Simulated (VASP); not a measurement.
A run of VASP 6.6.1 is set up as follows.

File INCAR:

```
ALGO = Normal
EDIFF = 1E-7
EDIFFG = -0.04
ENCUT = 600
GGA = PE
IBRION = 2
ISIF = 3
ISMEAR = 0
ISPIN = 2
LASPH = True
LCHARG = False
LORBIT = 11
LREAL = False
LWAVE = False
MAGMOM = 0 0 0 0 0 1
NELM = 150
NSW = 90
PREC = Accurate
SIGMA = 0.1
```

KPOINTS

```
k-points
0
Gamma
  6 6 4
```

Contents of POSCAR:

```
Na3Zn2N
1.0
    5.2729797300      0.0000000000      0.0000000000
   -2.6364898600      4.5665344000      0.0000000000
    0.0000000000      0.0000000000      4.5562227800
Na Zn N
3 2 1
Direct
    0.0000000000      0.0000000000      0.5000000000
    0.3333333300      0.6666666700      0.5000000000
    0.6666666700      0.3333333300      0.5000000000
    0.3333333300      0.6666666700      0.0000000000
    0.6666666700      0.3333333300      0.0000000000
    0.0000000000      0.0000000000      0.0000000000
```

Potentials or basis: VASP PAW PBE potentials, release 64 (Na_pv, Zn, N).

The run is started by

```console
$ cat potpaw_PBE.64/Na_pv/POTCAR potpaw_PBE.64/Zn/POTCAR potpaw_PBE.64/N/POTCAR > POTCAR
$ mpirun -np 1 vasp_std > vasp.out
```

Predict the relaxed cell.

a = 5.049 Å, b = 5.049 Å, c = 5.350 Å, α = 90.00°, β = 90.00°, γ = 120.00°.

Estimate the space group after relaxing (to 0.1 Å).

P6/mmm (No. 191).

Final structure:
```
Na Zn N
1.0
     5.04919    0.00000    0.00000
    -2.52459    4.37272    0.00000
     0.00000    0.00000    5.34994
Na Zn N
3 2 1
Direct
  0.00000 0.00000 0.50000
  0.33333 0.66667 0.50000
  0.66667 0.33333 0.50000
  0.33333 0.66667 0.00000
  0.66667 0.33333 0.00000
  0.00000 0.00000 0.00000
```

Caveat: a cell axis changed by over 15 % at a fixed basis, so the end point is rough.

Run time: the PBE cell relaxation behind this (6 atoms in its input) needed 12 min of wall time on one MPI rank of Intel Xeon 6975P-C (Granite Rapids). The host was shared with other jobs, which can slow a run.
